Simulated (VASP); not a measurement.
# Pt (P6_3/mmc) in VASP: notebook

Pt is run at these levels: PBE; tasks: relaxation of cell and atoms, single point.

Everything below comes from runs of VASP 6.6.1. Logs are shortened: lines on timing, memory, paths and dates and some standing lists are left out, and cuts for length are marked.

## (1) The cell of the first run

The structure is hexagonal, space group P6_3/mmc (No. 194). Conventional cell: a = 2.774 Å, b = 2.774 Å, c = 4.531 Å, α = 90.00°, β = 90.00°, γ = 120.00°. Pt (site symmetry -6m2) has 12 Pt at 2.77 Å within 3.7 Å.

This isn't the form of Pt at room conditions, which is fcc.

## (2) Relaxation of cell and atoms, PBE

INCAR reads:

```
PREC     = Accurate       # precision mode
ENCUT    = 500            # plane-wave cutoff, eV
EDIFF    = 1E-7           # SCF threshold, eV
ISMEAR   = 0              # smearing method
SIGMA    = 0.1            # smearing width, eV
LREAL    = F              # projectors in reciprocal space
LASPH    = T              # aspherical terms in the spheres
NELM     = 120            # most SCF steps
ALGO     = Normal         # electronic algorithm
ISIF     = 3              # what is computed and relaxed
LWAVE    = F              # write WAVECAR
LCHARG   = F              # write CHGCAR
GGA      = PE             # functional
IBRION   = 2              # ionic algorithm
NSW      = 100            # ionic steps
EDIFFG   = -0.05          # ionic threshold
GGA_COMPAT= F            
NELMIN   = 4
```

KPOINTS reads:

```
regular mesh
0
Gamma
  9 9 4
```

POSCAR reads:

```
Pt
1.0
    2.7743674577      0.0000000000      0.0000000000
   -1.3871837288      2.4026726978      0.0000000000
    0.0000000000      0.0000000000      4.5305420584
Pt
2
Direct
    0.3333333333      0.6666666667      0.2500000000
    0.6666666667      0.3333333333      0.7500000000
```

Potentials or basis: VASP PAW PBE potentials, release 64 (Pt).

Launch:

```
$ cat potpaw_PBE.64/Pt/POTCAR > POTCAR
$ mpirun -np 1 vasp_std > vasp.out
```

OUTCAR:

```text
PREC = Accurate
   ENCUT = 500
   EDIFF = 1E-7
   ISMEAR = 0
   LREAL = F
   LASPH = T
   NELM = 120
   ISIF = 3
   GGA = PE
   IBRION = 2
   NSW = 100
   EDIFFG = -0.05
   NELMIN = 4

 ion  position               nearest neighbor table
   1  0.333  0.667  0.250-   2 2.77   2 2.77   2 2.77   2 2.77   2 2.77   2 2.77
   2  0.667  0.333  0.750-   1 2.77   1 2.77   1 2.77   1 2.77   1 2.77   1 2.77

  LATTYP: Found a hexagonal cell.
 ALAT       =     2.7743674577
 C/A-ratio  =     1.6330000000

  Lattice vectors:

 A1 = (   2.7743674577,   0.0000000000,   0.0000000000)
 A2 = (  -1.3871837288,   2.4026726978,   0.0000000000)
 A3 = (   0.0000000000,   0.0000000000,   4.5305420584)

Analysis of symmetry for initial positions (statically):
=====================================================================
 Subroutine PRICEL returns:
 Original cell was already a primitive cell.

 Routine SETGRP: Setting up the symmetry group for a
 hexagonal supercell.

 Subroutine GETGRP returns: Found 24 space group operations
 (whereof 12 operations were pure point group operations)
 out of a pool of 24 trial point group operations.

The static configuration has the point symmetry D_3d.
 The point group associated with its full space group is D_6h.

Analysis of symmetry for dynamics (positions and initial velocities):
=====================================================================
 Subroutine PRICEL returns:
 Original cell was already a primitive cell.

 Routine SETGRP: Setting up the symmetry group for a
 hexagonal supercell.

 Subroutine GETGRP returns: Found 24 space group operations
 (whereof 12 operations were pure point group operations)
 out of a pool of 24 trial point group operations.

The dynamic configuration has the point symmetry D_3d.
 The point group associated with its full space group is D_6h.

 Subroutine INISYM returns: Found 24 space group operations
 (whereof 12 operations are pure point group operations),
 and found     1 'primitive' translations

----------------------------------------------------------------------------------------

                                     Primitive cell

  volume of cell :      30.2001

  direct lattice vectors                    reciprocal lattice vectors
     2.774367458  0.000000000  0.000000000     0.360442521  0.208101586  0.000000000
    -1.387183729  2.402672698  0.000000000     0.000000000  0.416203173  0.000000000
     0.000000000  0.000000000  4.530542058     0.000000000  0.000000000  0.220724140

  length of vectors
     2.774367458  2.774367458  4.530542058     0.416203173  0.416203173  0.220724140

  position of ions in fractional coordinates (direct lattice)
     0.333333333  0.666666667  0.250000000
     0.666666667  0.333333333  0.750000000

  ion indices of the primitive-cell ions
   primitive index   ion index
                 1           1
                 2           2

----------------------------------------------------------------------------------------

 KPOINTS: regular mesh

Automatic generation of k-mesh.
 Grid dimensions read from file:
 generate k-points for:    9    9    4

 Generating k-lattice:

  Cartesian coordinates                     Fractional coordinates (reciprocal lattice)
     0.040049169  0.023122398  0.000000000     0.111111111 -0.000000000  0.000000000
     0.000000000  0.046244797  0.000000000     0.000000000  0.111111111  0.000000000
     0.000000000  0.000000000  0.055181035     0.000000000  0.000000000  0.250000000

  Length of vectors
     0.046244797  0.046244797  0.055181035

  Shift w.r.t. Gamma in fractional coordinates (k-lattice)
     0.000000000  0.000000000  0.000000000

 Subroutine IBZKPT returns following result:
 ===========================================

 Found     36 irreducible k-points:

 Following reciprocal coordinates:
            Coordinates               Weight
  0.000000  0.000000  0.000000      1.000000
  0.111111  0.000000  0.000000      6.000000
  0.222222  0.000000  0.000000      6.000000
  0.333333  0.000000  0.000000      6.000000
  0.444444  0.000000  0.000000      6.000000
  0.111111  0.111111  0.000000      6.000000
[... 16 lines left out ...]
  0.333333  0.222222  0.250000     24.000000
  0.333333  0.333333  0.250000      4.000000
 [... further k-points ...]
   k-points           NKPTS =     36   k-points in BZ     NKDIM =     36   number of bands    NBANDS=     14
   number of dos      NEDOS =    301   number of ions     NIONS =      2
   total plane-waves  NPLWV =  14400
   dimension x,y,z NGX =    20 NGY =   20 NGZ =   36
   dimension x,y,z NGXF=    40 NGYF=   40 NGZF=   72
   ions per type =               2
   NGX,Y,Z   is equivalent  to a cutoff of  11.98, 11.98, 13.21 a.u.
   NGXF,Y,Z  is equivalent  to a cutoff of  23.97, 23.97, 26.42 a.u.
 SYSTEM =  unknown system
   PREC   = accura    normal or accurate (medium, high low for compatibility)
   ISTART =      0    job   : 0-new  1-cont  2-samecut
   ICHARG =      2    charge: 1-file 2-atom 10-const
   ISPIN  =      1    spin polarized calculation?
   LNONCOLLINEAR =      F non collinear calculations
   LSORBIT =      F    spin-orbit coupling
   LASPH  =      T    aspherical Exc in radial PAW
   ENCUT  =  500.0 eV  36.75 Ry    6.06 a.u.   5.06  5.06  8.26*2*pi/ulx,y,z
   NELM   =    120;   NELMIN=  4; NELMDL= -5     # of ELM steps
   EDIFF  = 0.1E-06   stopping-criterion for ELM
   LREAL  =      F    real-space projection
   EDIFFG = -.5E-01   stopping-criterion for IOM
   NSW    =    100    number of steps for IOM
   IBRION =      2    ionic relax: 0-MD 1-quasi-New 2-CG
   NFREE  =      1    steps in history (QN), initial steepest desc. (CG)
   ISIF   =      3    stress and relaxation
   ISYM   =      2    0-nonsym 1-usesym 2-fastsym
   POTIM  = 0.5000    time-step for ionic-motion
   TEBEG  =    0.0;   TEEND  =   0.0 temperature during run
   PSTRESS=    0.0 pullay stress
   NELECT =      20.0000    total number of electrons
   NUPDOWN=      -1.0000    fix difference up-down
   EMIN   =  10.00;   EMAX   =-10.00  energy-range for DOS
   EFERMI =   0.00;   METHOD = LEGACY
   ISMEAR =     0;   SIGMA  =   0.10  broadening in eV -4-tet -1-fermi 0-gaus
   EFERMI_NEDOS =   21; number of points for ismear=-14 and -15
   IALGO  =     38    algorithm
   IMIX   =      4    mixing-type and parameters
     AMIX     =   0.40;   BMIX     =  1.00
     AMIX_MAG =   1.60;   BMIX_MAG =  1.00
  volume/ion in A,a.u.               =      15.10       101.90
  Fermi-wavevector in a.u.,A,eV,Ry     =   1.426971  2.696585 27.704824  2.036247
  Thomas-Fermi vector in A             =   2.547191
   LORBIT       =      0    0 simple, 1 ext, 2 COOP (PROOUT), +10 PAW based schemes
   GGA     = PE    functional components
   LHFCALC =     F    Hartree Fock is set to
   AEXX    =    0.0000 exact exchange contribution
   IVDW    =     0    specifies the selected vdW correction
   LEPSILON=     F    determine dielectric tensor
   LRPA    =     F    only Hartree local field effects (RPA)
 conjugate gradient relaxation of ions
 non-spin polarized calculation
 Gauss-broadening in eV      SIGMA  =   0.10
  energy-cutoff  :      500.00
  volume of cell :       30.20
 maximum number of plane-waves:       780
   NGX = 11   NGY = 11   NGZ = 17

--------------------------------------- Ionic step        1  -------------------------------------------

 number of electron      20.0000001 magnetization

 Free energy of the ion-electron system (eV)
  ---------------------------------------------------
  ext. energy  EPLUGINS =         0.00000000
  ---------------------------------------------------
  free energy    TOTEN  =       -12.00231910 eV

  energy without entropy =      -11.97384900  energy(sigma->0) =      -11.98808405

------------------------ aborting loop because EDIFF is reached ----------------------------------------

  FORCE on cell =-STRESS in cart. coord.  units (eV):
  Direction    XX          YY          ZZ          XY          YZ          ZX
  --------------------------------------------------------------------------------------
  -------------------------------------------------------------------------------------
  Total        1.5463133      1.5463133      3.1847926      0.0000000      0.0000000      0.0000000
  in kB       82.0350221     82.0350221    168.9596422      0.0000000      0.0000000      0.0000000
  external PRESSURE =     111.0098954 kB  Pullay stress =       0.0000000 kB
[... 21 lines left out ...]
  energy  without entropy=      -11.9738490012  energy(sigma->0) =      -11.98808405

--------------------------------------- Ionic step        2  -------------------------------------------

 number of electron      19.9999995 magnetization

 E-fermi :   8.6270     XC(G=0): -12.6090

 val. band max:        8.6095402995   @ k =   0.3333   0.1111   0.5000
 cond. band min:       8.6406050273   @ k =   0.4444   0.0000   0.0000
 fundamental gap:      0.0310647278
 Fermi energy:         8.6269747859

 k-point     1 :       0.0000    0.0000    0.0000
  band No.  band energies     occupation
      1      -0.0213      2.00000
      2       2.6024      2.00000
      3       5.4353      2.00000
      4       5.7483      2.00000
      5       5.7483      2.00000
      6       6.0823      2.00000
      7       6.0823      2.00000
      8       6.9704      2.00000
      9       6.9704      2.00000
     10       8.4147      1.99732
     11       8.4147      1.99732
     12       8.5024      1.92194
     13      12.9491      0.00000
     14      23.7175      0.00000
[... 375 lines left out ...]
 k-point    24 :       0.3333    0.3333    0.2500
  band No.  band energies     occupation
      1       4.3134      2.00000
      2       4.4028      2.00000
      3       4.4028      2.00000
      4       5.0493      2.00000
      5       5.5734      2.00000
      6       5.5734      2.00000
      7       6.5129      2.00000
      8       7.5050      2.00000
      9       8.2745      2.00000
     10       8.2745      2.00000
     11      12.9915      0.00000
     12      12.9915      0.00000
     13      14.8899      0.00000
     14      17.0585      0.00000

 [... further k-points ...]

------------------------ aborting loop because EDIFF is reached ----------------------------------------

  FORCE on cell =-STRESS in cart. coord.  units (eV):
  Direction    XX          YY          ZZ          XY          YZ          ZX
  --------------------------------------------------------------------------------------
  -------------------------------------------------------------------------------------
  Total       -4.5740059     -4.5740059     -3.5601119     -0.0000000     -0.0000000      0.0000000
  in kB     -209.4338283   -209.4338283   -163.0098155     -0.0000000     -0.0000000      0.0000000
  external PRESSURE =    -193.9591574 kB  Pullay stress =       0.0000000 kB
[... 129 lines left out ...]
  energy  without entropy=      -12.0540076685  energy(sigma->0) =      -12.06654776

--------------------------------------- Ionic step        6  -------------------------------------------

 number of electron      19.9999999 magnetization

 Free energy of the ion-electron system (eV)
  ---------------------------------------------------
  ext. energy  EPLUGINS =         0.00000000
  ---------------------------------------------------
  free energy    TOTEN  =       -12.08415993 eV

  energy without entropy =      -12.05946949  energy(sigma->0) =      -12.07181471

 E-fermi :  10.4337     XC(G=0): -13.2338

 val. band max:       10.4131656189   @ k =   0.3333   0.1111   0.5000
 cond. band min:      10.4358738311   @ k =   0.3333   0.0000   0.0000
 fundamental gap:      0.0227082122
 Fermi energy:        10.4337476048

 k-point     1 :       0.0000    0.0000    0.0000
  band No.  band energies     occupation
      1       0.7177      2.00000
      2       3.3470      2.00000
      3       6.4677      2.00000
      4       7.0080      2.00000
      5       7.0080      2.00000
      6       7.3697      2.00000
      7       7.3697      2.00000
      8       8.6574      2.00000
      9       8.6574      2.00000
     10       9.7003      2.00000
     11      10.2232      1.99710
     12      10.2232      1.99710
     13      15.1114      0.00000
     14      25.5855      0.00000
[... 375 lines left out ...]
 k-point    24 :       0.3333    0.3333    0.2500
  band No.  band energies     occupation
      1       5.3550      2.00000
      2       5.5271      2.00000
      3       5.5271      2.00000
      4       6.1719      2.00000
      5       6.7788      2.00000
      6       6.7788      2.00000
      7       7.8167      2.00000
      8       8.9822      2.00000
      9       9.9970      2.00000
     10       9.9970      2.00000
     11      15.4091      0.00000
     12      15.4091      0.00000
     13      17.3345      0.00000
     14      19.6784      0.00000

 [... further k-points ...]

------------------------ aborting loop because EDIFF is reached ----------------------------------------

  FORCE on cell =-STRESS in cart. coord.  units (eV):
  Direction    XX          YY          ZZ          XY          YZ          ZX
  --------------------------------------------------------------------------------------
  -------------------------------------------------------------------------------------
  Total        0.0485043      0.0485043     -0.0119738      0.0000000      0.0000000     -0.0000000
  in kB        2.4702904      2.4702904     -0.6098182      0.0000000      0.0000000     -0.0000000
  external PRESSURE =       1.4435875 kB  Pullay stress =       0.0000000 kB
[... 17 lines left out ...]
  FREE ENERGIE OF THE ION-ELECTRON SYSTEM (eV)
  ---------------------------------------------------
  free  energy   TOTEN  =       -12.0841599282 eV

  energy  without entropy=      -12.0594694865  energy(sigma->0) =      -12.07181471

 reached required accuracy - stopping structural energy minimisation
```

Run time: 1.8 min. Hardware: 1 thread of Intel Xeon (Emerald Rapids), shared host; peak memory 0.15 GiB.

What came out:

```yaml
Free_energy: -12.0842 eV
Relaxed_volume: 15.73 Å³/atom
Relaxed_cell: a = 2.753 Å, b = 2.753 Å, c = 4.793 Å, α = 90.00°, β = 90.00°, γ = 120.00°
Space_group_after_relaxing_to_0.1_Å: P6_3/mmc (No. 194)
Energy_gained_by_relaxing: 40.9 meV/atom
Ionic_steps: 6
Pressure_after_relaxing: 0.1 GPa
Band_gap_on_the_k_mesh: zero (bands 10 and 11 overlap by 1.15 eV)
```

Stress tensor (GPa, compression positive):
```
 0.25  0.00  0.00
 0.00  0.25  0.00
 0.00  0.00 -0.06
```

The path:
```tsv
step	energy change (eV)	largest force (eV/Å)	pressure (GPa)	volume (Å³)
1	0.0000	0.0000	11.10	30.20
2	0.1692	0.0000	-19.40	34.99
3	-0.0522	0.0000	-1.63	31.66
4	-0.0523	0.0000	-1.25	31.61
5	-0.0768	0.0000	-0.66	31.52
6	-0.0818	0.0000	0.14	31.46
```

Final structure:
```cif
data_structure
_symmetry_space_group_name_H-M 'P 1'
_symmetry_Int_Tables_number 1
_cell_length_a 2.7530
_cell_length_b 2.7530
_cell_length_c 4.7928
_cell_angle_alpha 90.000
_cell_angle_beta 90.000
_cell_angle_gamma 120.000
_cell_volume 31.46
loop_
_atom_site_label
_atom_site_type_symbol
_atom_site_fract_x
_atom_site_fract_y
_atom_site_fract_z
_atom_site_occupancy
Pt1 Pt 0.33333 0.66667 0.25000 1
Pt2 Pt 0.66667 0.33333 0.75000 1
```

Caveat: spin-orbit coupling is left out, which moves the levels of the heavy elements.

## (3) Single point, PBE

INCAR reads:

```
ALGO     = Normal         # electronic algorithm
EDIFF    = 1E-6           # SCF threshold, eV
ENCUT    = 500            # plane-wave cutoff, eV
GGA      = PE             # functional
GGA_COMPAT= F            
ISIF     = 2              # what is computed and relaxed
ISMEAR   = 0              # smearing method
LASPH    = T              # aspherical terms in the spheres
LCHARG   = T              # write CHGCAR
LELF     = T              # ELF
LREAL    = F              # projectors in reciprocal space
LVHAR    = T            
LWAVE    = F              # write WAVECAR
NBANDS   = 17             # bands
NELM     = 120            # most SCF steps
PREC     = Accurate       # precision mode
SIGMA    = 0.1            # smearing width, eV
```

KPOINTS reads:

```
k-points
0
Gamma
  9 9 4
```

POSCAR is that of step 2.

Potentials or basis: VASP PAW PBE potentials, release 64 (Pt).

Launch:

```
$ cat potpaw_PBE.64/Pt/POTCAR > POTCAR
$ mpirun -np 1 vasp_std > vasp.out
```

Run time: 13 s. Hardware: 1 thread of Intel Xeon (Emerald Rapids), shared host; peak memory 0.14 GiB.

It converged, with:

```yaml
Free_energy: -12.0023 eV
Pressure: 11.1 GPa
Band_gap_on_the_k_mesh: zero (bands 10 and 11 overlap by 1.15 eV)
```

Stress tensor (GPa, compression positive):
```
 8.19  0.00  0.00
 0.00  8.19  0.00
 0.00  0.00 16.89
```

Levels at points of the mesh, in eV from the Fermi level:
| k point | band 7 | band 8 | band 9 | band 10 | band 11 | band 12 | band 13 | band 14 |
| --- | --- | --- | --- | --- | --- | --- | --- | --- |
| (0.00, 0.00, 0.00) | -3.15 | -2.41 | -2.41 | -0.48 | -0.31 | -0.31 | 5.75 | 14.70 |
| (0.00, 0.00, 0.50) | -3.75 | -3.75 | -0.94 | -0.94 | -0.94 | -0.94 | 13.37 | 13.37 |

Caveat: the stress differs along the axes, from 8 to 17 GPa; spin-orbit coupling is left out, which moves the levels of the heavy elements.

The gap in the log of VASP goes by the Fermi energy; the results here count the filled bands.